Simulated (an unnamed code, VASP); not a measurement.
# Li2O in VASP and in the unnamed code

File INCAR:

```
SYSTEM = Li2O
ALGO = Normal ; EDIFF = 1E-6
ENCUT = 750 ; GGA = PE
GGA_COMPAT = .FALSE. ; ISIF = 2
ISMEAR = 0 ; LASPH = .TRUE.
LCHARG = .FALSE. ; LREAL = .FALSE.
LWAVE = .FALSE. ; NBANDS = 13
NELM = 120 ; PREC = Accurate
SIGMA = 0.05
```

KPOINTS

```
k-points
0
G
  8 8 8
  0 0 0
```

The input POSCAR:

```
Li2O
1.0
    0.0000000000      2.2550886697      2.2550886697
    2.2550886697      0.0000000000      2.2550886697
    2.2550886697      2.2550886697      0.0000000000
Li O
2 1
Direct
    0.2730013129      0.2269986871      0.2269986871
    0.7730013129      0.7269986871      0.7269986871
   -0.0199548861      0.0199548861      0.0199548861
```

Input for the unnamed code:

```yaml
crystal:
  lattice:
    - [0.0, 2.2550886697, 2.2550886697]
    - [2.2550886697, 0.0, 2.2550886697]
    - [2.2550886697, 2.2550886697, 0.0]
  atoms:
    - { symbol: Li, position: [0.2730013129, 0.2269986871, 0.2269986871] }
    - { symbol: Li, position: [0.7730013129, 0.7269986871, 0.7269986871] }
    - { symbol: O, position: [-0.0199548861, 0.0199548861, 0.0199548861] }
basis:
  ecutwfc: 520.0
kpoints:
  mp_grid: { grid: [8, 8, 8] }
hamiltonian:
  xc: pbe
scf:
  occupations: { method: gaussian, width: 0.05 }
output:
  forces: true
  stress: true
  eigenvalues: true
```

Change from the starting cell: mode 4 frozen in at -0.106 Å, equal normal strain along x, y and z -0.0250.

Alike in both runs: task single point; functional PBE; k mesh 8 × 8 × 8; occupations gaussian, width 0.05 eV; no spin polarisation.

|  | VASP | unnamed code |
| --- | --- | --- |
| version | VASP 6.6.1 | unnamed code |
| potentials or method | VASP PAW PBE potentials, release 64 (Li_sv, O), cutoff 750 eV | scalar-relativistic, plane waves, PAW |
| valence electrons in the cell | 12 | 12 |

```tsv
	VASP	unnamed code	unnamed code less VASP
gap on the k mesh at the Fermi level (eV)	5.00	5.02	+0.016
least direct gap on the mesh (eV)	5.71	5.70	-0.001
pressure (GPa)	9.3	9.4	+0.08
traceless stress, the component that is largest in VASP (GPa)	-1.73	-1.63	+0.105
rms of the force components (eV/Å)	0.521	0.500	-0.0205
```

Atom by atom the forces differ by 0.021 eV/Å (rms over components).

How long it took:

|  | VASP | unnamed code |
| --- | --- | --- |
| wall time | not given | 1.4 s |
| run on | 1 core | 1 thread |
| processor | Intel Xeon 6975P-C (Granite Rapids) | Arm Neoverse V2 |
| launch command | `mpirun -np 1 vasp_std > vasp.out` | `dft run input.yaml --threads 1 --pin off --max-ram 2048MiB --backend cpu --events-out ev --progress --plain --runs-dir out` |

Each time is that of a single run on a host shared with other jobs, which can slow it. A time includes anything else that the run computed. The unnamed code was a development build.
